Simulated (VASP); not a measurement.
# TaF3 (Pm-3m) in VASP: a series of runs

The runs below take TaF3 through single point, with PBE.

Everything below comes from runs of VASP 6.6.1. Logs are shortened: lines on timing, memory, paths and dates and some standing lists are left out, and cuts for length are marked.

**1. The cell of the first run**

The structure is cubic, space group Pm-3m (No. 221). Conventional cell: a = 3.406 Å, b = 3.406 Å, c = 3.406 Å, α = 90.00°, β = 90.00°, γ = 90.00°. Within 3.2 Å of Ta (site symmetry m-3m) lie 12 F at 2.41 Å. Within 3.2 Å of F (site symmetry 4/mmm) lie 4 Ta at 2.41 Å and 8 F at 2.41 Å.

**2. Single point, PBE**

File INCAR:

```
SYSTEM = TaF3
  ALGO = Normal
  EDIFF = 1E-6
  ENCUT = 600
  GGA = PE
  GGA_COMPAT = .FALSE.
  ISIF = 2
  ISMEAR = 1
  LASPH = .TRUE.
  LCHARG = .FALSE.
  LREAL = .FALSE.
  LWAVE = .FALSE.
  NBANDS = 24
  NELM = 120
  PREC = Accurate
  SIGMA = 0.1
```

File KPOINTS:

```
k-points
0
G
  7 7 7
  0 0 0
```

File POSCAR:

```
TaF3
1.0
    3.4063533759      0.0000000000      0.0000000000
    0.0000000000      3.4063533759      0.0000000000
    0.0000000000      0.0000000000      3.4063533759
Ta F
1 3
Direct
    0.0000000000      0.0000000000      0.0000000000
    0.0000000000      0.5000000000      0.5000000000
    0.5000000000      0.0000000000      0.5000000000
    0.5000000000      0.5000000000      0.0000000000
```

Potentials or basis: VASP PAW PBE potentials, release 64 (Ta_pv, F).

Run with:

```bash
> cat potpaw_PBE.64/Ta_pv/POTCAR potpaw_PBE.64/F/POTCAR > POTCAR
> mpirun -np 1 vasp_std > vasp.out
```

OUTCAR:

```text
SYSTEM = TaF3
   EDIFF = 1E-6
   ENCUT = 600
   GGA = PE
   ISIF = 2
   ISMEAR = 1
   LASPH = .TRUE.
   LREAL = .FALSE.
   NELM = 120
   PREC = Accurate

 ion  position               nearest neighbor table
   1  0.000  0.000  0.000-   2 2.41   3 2.41   4 2.41   2 2.41   3 2.41   2 2.41   4 2.41   2 2.41
                             3 2.41   4 2.41   3 2.41   4 2.41
   2  0.000  0.500  0.500-   1 2.41   1 2.41   1 2.41   1 2.41
   3  0.500  0.000  0.500-   1 2.41   1 2.41   1 2.41   1 2.41
   4  0.500  0.500  0.000-   1 2.41   1 2.41   1 2.41   1 2.41

  LATTYP: Found a simple cubic cell.
 ALAT       =     3.4063533759

  Lattice vectors:

 A1 = (   3.4063533759,   0.0000000000,   0.0000000000)
 A2 = (   0.0000000000,   3.4063533759,   0.0000000000)
 A3 = (   0.0000000000,   0.0000000000,   3.4063533759)

Analysis of symmetry for initial positions (statically):
=====================================================================
 Subroutine PRICEL returns:
 Original cell was already a primitive cell.

 Routine SETGRP: Setting up the symmetry group for a
 simple cubic supercell.

 Subroutine GETGRP returns: Found 48 space group operations
 (whereof 48 operations were pure point group operations)
 out of a pool of 48 trial point group operations.

The static configuration has the point symmetry O_h .

Analysis of symmetry for dynamics (positions and initial velocities):
=====================================================================
 Subroutine PRICEL returns:
 Original cell was already a primitive cell.

 Routine SETGRP: Setting up the symmetry group for a
 simple cubic supercell.

 Subroutine GETGRP returns: Found 48 space group operations
 (whereof 48 operations were pure point group operations)
 out of a pool of 48 trial point group operations.

The dynamic configuration has the point symmetry O_h .

 Subroutine INISYM returns: Found 48 space group operations
 (whereof 48 operations are pure point group operations),
 and found     1 'primitive' translations

----------------------------------------------------------------------------------------

                                     Primitive cell

  volume of cell :      39.5247

  direct lattice vectors                    reciprocal lattice vectors
     3.406353376  0.000000000  0.000000000     0.293569072  0.000000000  0.000000000
     0.000000000  3.406353376  0.000000000     0.000000000  0.293569072  0.000000000
     0.000000000  0.000000000  3.406353376     0.000000000  0.000000000  0.293569072

  length of vectors
     3.406353376  3.406353376  3.406353376     0.293569072  0.293569072  0.293569072

  position of ions in fractional coordinates (direct lattice)
     0.000000000  0.000000000  0.000000000
     0.000000000  0.500000000  0.500000000
     0.500000000  0.000000000  0.500000000
     0.500000000  0.500000000  0.000000000

  ion indices of the primitive-cell ions
   primitive index   ion index
                 1           1
                 2           2
                 3           3
                 4           4

----------------------------------------------------------------------------------------

 KPOINTS: k-points

Automatic generation of k-mesh.
 Grid dimensions read from file:
 generate k-points for:    7    7    7

 Generating k-lattice:

  Cartesian coordinates                     Fractional coordinates (reciprocal lattice)
     0.041938439  0.000000000  0.000000000     0.142857143  0.000000000  0.000000000
     0.000000000  0.041938439  0.000000000     0.000000000  0.142857143  0.000000000
     0.000000000  0.000000000  0.041938439     0.000000000  0.000000000  0.142857143

  Length of vectors
     0.041938439  0.041938439  0.041938439

  Shift w.r.t. Gamma in fractional coordinates (k-lattice)
     0.000000000  0.000000000  0.000000000

 Subroutine IBZKPT returns following result:
 ===========================================

 Found     20 irreducible k-points:

 Following reciprocal coordinates:
            Coordinates               Weight
  0.000000  0.000000  0.000000      1.000000
  0.142857  0.000000  0.000000      6.000000
  0.285714  0.000000  0.000000      6.000000
  0.428571  0.000000  0.000000      6.000000
  0.142857  0.142857  0.000000     12.000000
  0.285714  0.142857  0.000000     24.000000
[... 12 lines left out ...]
  0.428571  0.428571  0.285714     24.000000
  0.428571  0.428571  0.428571      8.000000
   k-points           NKPTS =     20   k-points in BZ     NKDIM =     20   number of bands    NBANDS=     24
   number of dos      NEDOS =    301   number of ions     NIONS =      4
   total plane-waves  NPLWV =  21952
   dimension x,y,z NGX =    28 NGY =   28 NGZ =   28
   dimension x,y,z NGXF=    56 NGYF=   56 NGZF=   56
   ions per type =               1   3
   NGX,Y,Z   is equivalent  to a cutoff of  13.67, 13.67, 13.67 a.u.
   NGXF,Y,Z  is equivalent  to a cutoff of  27.33, 27.33, 27.33 a.u.
 SYSTEM =  TaF3
   PREC   = accura    normal or accurate (medium, high low for compatibility)
   ISTART =      0    job   : 0-new  1-cont  2-samecut
   ICHARG =      2    charge: 1-file 2-atom 10-const
   ISPIN  =      1    spin polarized calculation?
   LNONCOLLINEAR =      F non collinear calculations
   LSORBIT =      F    spin-orbit coupling
   LASPH  =      T    aspherical Exc in radial PAW
   ENCUT  =  600.0 eV  44.10 Ry    6.64 a.u.   6.80  6.80  6.80*2*pi/ulx,y,z
   NELM   =    120;   NELMIN=  2; NELMDL= -5     # of ELM steps
   EDIFF  = 0.1E-05   stopping-criterion for ELM
   LREAL  =      F    real-space projection
   EDIFFG = 0.1E-04   stopping-criterion for IOM
   NSW    =      0    number of steps for IOM
   IBRION =     -1    ionic relax: 0-MD 1-quasi-New 2-CG
   NFREE  =      0    steps in history (QN), initial steepest desc. (CG)
   ISIF   =      2    stress and relaxation
   ISYM   =      2    0-nonsym 1-usesym 2-fastsym
   POTIM  = 0.5000    time-step for ionic-motion
   TEBEG  =    0.0;   TEEND  =   0.0 temperature during run
   PSTRESS=    0.0 pullay stress
   NELECT =      32.0000    total number of electrons
   NUPDOWN=      -1.0000    fix difference up-down
   EMIN   =  10.00;   EMAX   =-10.00  energy-range for DOS
   EFERMI =   0.00;   METHOD = LEGACY
   ISMEAR =     1;   SIGMA  =   0.10  broadening in eV -4-tet -1-fermi 0-gaus
   EFERMI_NEDOS =   21; number of points for ismear=-14 and -15
   IALGO  =     38    algorithm
   IMIX   =      4    mixing-type and parameters
     AMIX     =   0.40;   BMIX     =  1.00
     AMIX_MAG =   1.60;   BMIX_MAG =  1.00
  volume/ion in A,a.u.               =       9.88        66.68
  Fermi-wavevector in a.u.,A,eV,Ry     =   1.525815  2.883372 31.675866  2.328110
  Thomas-Fermi vector in A             =   2.633933
   LORBIT       =      0    0 simple, 1 ext, 2 COOP (PROOUT), +10 PAW based schemes
   GGA     = PE    functional components
   LHFCALC =     F    Hartree Fock is set to
   AEXX    =    0.0000 exact exchange contribution
   IVDW    =     0    specifies the selected vdW correction
   LEPSILON=     F    determine dielectric tensor
   LRPA    =     F    only Hartree local field effects (RPA)
 non-spin polarized calculation
 Methfessel and Paxton  Order N= 1 SIGMA  =   0.10
  energy-cutoff  :      600.00
  volume of cell :       39.52
 maximum number of plane-waves:      1357
 NGX is ok and might be reduce to    28

 number of electron      31.9999957 magnetization

 Free energy of the ion-electron system (eV)
  ---------------------------------------------------
  ext. energy  EPLUGINS =         0.00000000
  ---------------------------------------------------
  free energy    TOTEN  =       -23.61667959 eV

  energy without entropy =      -23.61914904  energy(sigma->0) =      -23.61750274

 E-fermi :   6.7820     XC(G=0): -12.1798

 val. band max:        6.7340608115   @ k =   0.4286   0.0000   0.0000
 cond. band min:       6.8033582526   @ k =   0.2857   0.0000   0.0000
 fundamental gap:      0.0692974411
 Fermi energy:         6.7820091182

 k-point     1 :       0.0000    0.0000    0.0000
  band No.  band energies     occupation
      1     -30.5710      2.00000
      2     -30.5710      2.00000
      3     -30.5710      2.00000
      4     -20.3539      2.00000
      5     -18.2629      2.00000
      6     -18.2629      2.00000
[... 16 lines left out ...]
     23      18.5082      0.00000
     24      22.7454      0.00000

 k-point     2 :       0.1429    0.0000    0.0000
  band No.  band energies     occupation
      1     -30.6087      2.00000
      2     -30.5680      2.00000
      3     -30.5680      2.00000
      4     -20.2332      2.00000
      5     -18.3427      2.00000
      6     -18.2475      2.00000
[... 16 lines left out ...]
     23      18.7075      0.00000
     24      21.3092      0.00000

 k-point     3 :       0.2857    0.0000    0.0000
  band No.  band energies     occupation
      1     -30.6921      2.00000
      2     -30.5611      2.00000
      3     -30.5611      2.00000
      4     -19.9100      2.00000
      5     -18.5771      2.00000
      6     -18.2128      2.00000
[... 16 lines left out ...]
     23      17.7693      0.00000
     24      19.6211      0.00000
[... 406 lines left out ...]
 k-point    19 :       0.4286    0.4286    0.2857
  band No.  band energies     occupation
      1     -30.6961      2.00000
      2     -30.6933      2.00000
      3     -30.6313      2.00000
      4     -19.0262      2.00000
      5     -18.8291      2.00000
      6     -18.7891      2.00000
[... 16 lines left out ...]
     23      16.9900      0.00000
     24      17.7481      0.00000

 k-point    20 :       0.4286    0.4286    0.4286
  band No.  band energies     occupation
      1     -30.6837      2.00000
      2     -30.6800      2.00000
      3     -30.6800      2.00000
      4     -18.9620      2.00000
      5     -18.8728      2.00000
      6     -18.8728      2.00000
[... 16 lines left out ...]
     23      17.7218      0.00000
     24      17.7218      0.00000

------------------------ aborting loop because EDIFF is reached ----------------------------------------

  FORCE on cell =-STRESS in cart. coord.  units (eV):
  Direction    XX          YY          ZZ          XY          YZ          ZX
  --------------------------------------------------------------------------------------
  -------------------------------------------------------------------------------------
  Total       -0.1086798     -0.1086798     -0.1086798     -0.0000000      0.0000000      0.0000000
  in kB       -4.4054508     -4.4054508     -4.4054508     -0.0000000      0.0000000      0.0000000
  external PRESSURE =      -4.4054508 kB  Pullay stress =       0.0000000 kB

 VOLUME and BASIS-vectors are now :
 -----------------------------------------------------------------------------
  energy-cutoff  :      600.00
  volume of cell :       39.52
      direct lattice vectors                 reciprocal lattice vectors
     3.406353376  0.000000000  0.000000000     0.293569072  0.000000000  0.000000000
     0.000000000  3.406353376  0.000000000     0.000000000  0.293569072  0.000000000
     0.000000000  0.000000000  3.406353376     0.000000000  0.000000000  0.293569072

 POSITION                                       TOTAL-FORCE (eV/Angst)
 -----------------------------------------------------------------------------------
      0.00000      0.00000      0.00000         0.000000      0.000000      0.000000
      0.00000      1.70318      1.70318         0.000000      0.000000      0.000000
      1.70318      0.00000      1.70318         0.000000      0.000000      0.000000
      1.70318      1.70318      0.00000         0.000000      0.000000      0.000000
 -----------------------------------------------------------------------------------
    total drift:                                0.000000      0.000000      0.000000

  FREE ENERGIE OF THE ION-ELECTRON SYSTEM (eV)
  ---------------------------------------------------
  free  energy   TOTEN  =       -23.6166795858 eV

  energy  without entropy=      -23.6191490378  energy(sigma->0) =      -23.61750274
```

It took 15 s on 1 thread of Intel Xeon 8481C, shared host; peak memory 0.17 GiB.

Results:

| Property | Result |
| --- | --- |
| Free energy | -23.6167 eV |
| Pressure | -0.4 GPa |
| Band gap on the k mesh | zero (bands 16 and 17 overlap by 2.74 eV) |

Levels at points of the mesh, in eV from the Fermi level:
```csv
k point,band 15,band 16,band 17,band 18,band 19,band 20
"(0.00, 0.00, 0.00)",-4.95,-2.50,-2.50,-0.17,-0.09,-0.09
```

Caveat: spin-orbit coupling is left out, which moves the levels of the heavy elements.

**3. Single point, PBE**

File INCAR:

```
PREC = Accurate ; ENCUT = 600
EDIFF = 1E-6 ; ISMEAR = 1
SIGMA = 0.1 ; LREAL = False
LASPH = True ; NELM = 120
ALGO = Normal ; ISIF = 2
LWAVE = False ; LCHARG = True
GGA = PE ; LELF = True
LVHAR = True ; NBANDS = 24
GGA_COMPAT = False
```

File KPOINTS:

```
Automatic mesh
0
Gamma
  7 7 7
```

POSCAR is that of step 2.

Potentials or basis: VASP PAW PBE potentials, release 64 (Ta_pv, F).

Run with:

```bash
> cat potpaw_PBE.64/Ta_pv/POTCAR potpaw_PBE.64/F/POTCAR > POTCAR
> mpirun -np 1 vasp_std > vasp.out
```

OUTCAR:

```text
PREC = Accurate
   ENCUT = 600
   EDIFF = 1E-6
   ISMEAR = 1
   LREAL = False
   LASPH = True
   NELM = 120
   ISIF = 2
   GGA = PE

 ion  position               nearest neighbor table
   1  0.000  0.000  0.000-   2 2.41   3 2.41   4 2.41   2 2.41   3 2.41   2 2.41   4 2.41   2 2.41
                             3 2.41   4 2.41   3 2.41   4 2.41
   2  0.000  0.500  0.500-   1 2.41   1 2.41   1 2.41   1 2.41
   3  0.500  0.000  0.500-   1 2.41   1 2.41   1 2.41   1 2.41
   4  0.500  0.500  0.000-   1 2.41   1 2.41   1 2.41   1 2.41
[... 734 lines left out ...]
  Direction    XX          YY          ZZ          XY          YZ          ZX
  --------------------------------------------------------------------------------------
  -------------------------------------------------------------------------------------
  Total       -0.1086798     -0.1086798     -0.1086798     -0.0000000      0.0000000      0.0000000
  in kB       -4.4054508     -4.4054508     -4.4054508     -0.0000000      0.0000000      0.0000000
  external PRESSURE =      -4.4054508 kB  Pullay stress =       0.0000000 kB

 VOLUME and BASIS-vectors are now :
 -----------------------------------------------------------------------------
  energy-cutoff  :      600.00
  volume of cell :       39.52
      direct lattice vectors                 reciprocal lattice vectors
     3.406353376  0.000000000  0.000000000     0.293569072  0.000000000  0.000000000
     0.000000000  3.406353376  0.000000000     0.000000000  0.293569072  0.000000000
     0.000000000  0.000000000  3.406353376     0.000000000  0.000000000  0.293569072

 POSITION                                       TOTAL-FORCE (eV/Angst)
 -----------------------------------------------------------------------------------
      0.00000      0.00000      0.00000         0.000000      0.000000      0.000000
      0.00000      1.70318      1.70318         0.000000      0.000000      0.000000
      1.70318      0.00000      1.70318         0.000000      0.000000      0.000000
      1.70318      1.70318      0.00000         0.000000      0.000000      0.000000
 -----------------------------------------------------------------------------------
    total drift:                                0.000000      0.000000      0.000000

  FREE ENERGIE OF THE ION-ELECTRON SYSTEM (eV)
  ---------------------------------------------------
  free  energy   TOTEN  =       -23.6166795858 eV

  energy  without entropy=      -23.6191490378  energy(sigma->0) =      -23.61750274
```

Wall time 21 s (1 thread of Intel Xeon 8481C, shared host); peak memory 0.17 GiB.

Results:

| Property | Result |
| --- | --- |
| Free energy | -23.6167 eV |
| Pressure | -0.4 GPa |
| Band gap on the k mesh | zero (bands 16 and 17 overlap by 2.74 eV) |

Levels at points of the mesh, in eV from the Fermi level:
```tsv
k point	band 14	band 15	band 16	band 17	band 18	band 19	band 20	band 21
(0.00, 0.00, 0.00)	-4.95	-4.95	-2.50	-2.50	-0.17	-0.09	-0.09	-0.09
```

Caveat: spin-orbit coupling is left out, which moves the levels of the heavy elements.

**4. Single point, PBE**

This run uses another cell than the first one, of 9.68 Å³/atom.

File INCAR:

```
ALGO     = Normal         # electronic algorithm
EDIFF    = 1E-6           # SCF threshold, eV
ENCUT    = 600            # plane-wave cutoff, eV
GGA      = PE             # functional
GGA_COMPAT= F            
ISIF     = 2              # what is computed and relaxed
ISMEAR   = 1              # smearing method
LASPH    = T              # aspherical terms in the spheres
LCHARG   = F              # write CHGCAR
LREAL    = F              # projectors in reciprocal space
LWAVE    = F              # write WAVECAR
NBANDS   = 24             # bands
NELM     = 120            # most SCF steps
PREC     = Accurate       # precision mode
SIGMA    = 0.1            # smearing width, eV
```

File KPOINTS:

```
k-points
0
Gamma
  7 7 7
```

File POSCAR:

```
TaF3
1.0
    3.3834912550      0.0000000000      0.0000000000
    0.0000000000      3.3834912550      0.0000000000
    0.0000000000      0.0000000000      3.3834912550
Ta F
1 3
Direct
    0.0000000000      0.0000000000      0.0000000000
    0.0000000000      0.5000000000      0.5000000000
    0.5000000000      0.0000000000      0.5000000000
    0.5000000000      0.5000000000      0.0000000000
```

Run with:

```bash
> cat potpaw_PBE.64/Ta_pv/POTCAR potpaw_PBE.64/F/POTCAR > POTCAR
> mpirun -np 1 vasp_std > vasp.out
```

Wall time 14 s (1 thread of Intel Xeon 8481C, shared host); peak memory 0.17 GiB.

Results (log left out):

```yaml
Free_energy: -23.6063 eV
Pressure: 3.4 GPa
Band_gap_on_the_k_mesh: zero (bands 16 and 17 overlap by 2.83 eV)
```

Levels at points of the mesh, in eV from the Fermi level:
| k point | band 15 | band 16 | band 17 | band 18 | band 19 | band 20 |
| --- | --- | --- | --- | --- | --- | --- |
| (0.00, 0.00, 0.00) | -5.06 | -2.58 | -2.58 | -0.11 | -0.11 | -0.11 |

Caveat: the cell stands under pressure; spin-orbit coupling is left out, which moves the levels of the heavy elements.

The gap in the log of VASP goes by the Fermi energy; the results here count the filled bands.